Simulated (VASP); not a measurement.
Here is a VASP 6.6.1 calculation.

Contents of INCAR:

```
SYSTEM = SnO2
PREC     = Accurate       ! precision mode
ENCUT    = 600            ! plane-wave cutoff, eV
EDIFF    = 1E-6           ! SCF threshold, eV
ISMEAR   = 0              ! smearing method
SIGMA    = 0.01           ! smearing width, eV
LREAL    = .FALSE.        ! projectors in reciprocal space
LASPH    = .TRUE.         ! aspherical terms in the spheres
NELM     = 120            ! most SCF steps
ALGO     = Normal         ! electronic algorithm
ISIF     = 2              ! what is computed and relaxed
LWAVE    = .FALSE.        ! write WAVECAR
LCHARG   = .FALSE.        ! write CHGCAR
GGA      = PE             ! functional
NBANDS   = 20             ! bands
GGA_COMPAT= .FALSE.
```

File KPOINTS:

```
Automatic mesh
0
Gamma
  1 1 1
  0.5 0.5 0.5
```

Contents of POSCAR:

```
SnO2
1.0
    0.0000000000      2.4844140900      2.4844140900
    2.4844140900      0.0000000000      2.4844140900
    2.4844140900      2.4844140900      0.0000000000
Sn O
1 2
Direct
    0.0000000000      0.0000000000      0.0000000000
    0.2650000000      0.2500000000      0.2400000000
    0.7500000000      0.7700000000      0.7450000000
```

Potentials or basis: VASP PAW PBE potentials, release 64 (Sn_d, O).

Run with:

```bash
$ cat potpaw_PBE.64/Sn_d/POTCAR potpaw_PBE.64/O/POTCAR > POTCAR
$ mpirun -np 1 vasp_std > vasp.out
```

Q: Predict the pressure.

A: 14.0 GPa.

Q: Predict the largest force.

A: 1.195 eV/Å.

Stress tensor (GPa, compression positive):
```
14.09  0.74 -1.44
 0.74 14.03  3.85
-1.44  3.85 13.77
```

Caveat: the k points lie up to 2.19 Å⁻¹ apart; forces of over 1 eV/Å act on the atoms, so gaps and moduli don't describe the material at rest.

Run time: the PBE single point behind this (3 atoms in its input) took 12 s on one MPI rank of Intel Xeon 8259CL. The host was shared, so the time is rough.
